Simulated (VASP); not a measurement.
Runs of VASP 6.6.1 on CdS. Symmetry: P6_3/mmc, No. 194, hexagonal system. The conventional cell has a = 4.409 Å, b = 4.409 Å, c = 5.748 Å, α = 90.00°, β = 90.00°, γ = 120.00°. Cd (site symmetry -6m2) has 5 S at 2.55 to 2.87 Å within 3.4 Å. Within 3.4 Å of S (site symmetry -6m2) lie 5 Cd at 2.55 to 2.87 Å. 

| level | potentials or basis | k mesh | cutoff (eV) | gap on the mesh (eV) | pressure (GPa) |
| --- | --- | --- | --- | --- | --- |
| PBE | VASP PAW PBE potentials, release 64 (Cd, S) | 6 × 6 × 4 | 500 | 0.99 | 1.8 |
| PBE | VASP PAW PBE potentials, release 64 (Cd, S) | 6 × 6 × 2 | 500 | 0.99 | 1.9 |
| PBE | VASP PAW PBE potentials, release 64 (Cd, S) | 3 × 3 × 2 | 500 | (c) | 2.1 |
| PBEsol | VASP PAW PBE potentials, release 64 (Cd, S) | 3 × 3 × 2 | 500 | (b) | -1.1 |
| LDA | VASP PAW LDA potentials, release 64 (Cd, S) | 3 × 3 × 2 | 500 | 0.71 | -3.2 |
| r2SCAN | VASP PAW PBE potentials, release 64 (Cd, S) | 6 × 6 × 2 | 550 | (a) | 0.5 |

Alike in all rows: no spin polarisation; cell a = 4.409, b = 4.409, c = 5.748 Å, angles 90.0, 90.0, 120.0°, 4 atoms; smearing gaussian 0.01 eV.

Q: Estimate the missing entries.

A: (a) 1.46; (b) 0.85; (c) 0.97.

Caveats: some runs use coarse meshes; an odd mesh through Γ misses points on the zone boundary, where band edges can lie (at least some runs); the PAW data sets were made with another functional, which shifts forces and pressure a little (at least some runs).

A k mesh can miss the band edges, and the runs leave out spin-orbit coupling on Cd.

Wall time of the runs with 4 atoms in the input: LDA single point, 14 s; PBEsol single point, 15 s; PBE single point (3 runs), 15 to 41 s each; r2SCAN single point, 2.9 min. They ran on one MPI rank of AMD EPYC 7R43 (Zen 3). Launch command: `mpirun -np 1 vasp_std > vasp.out`. This isn't a like-for-like benchmark. The hosts were shared, so the times are rough.
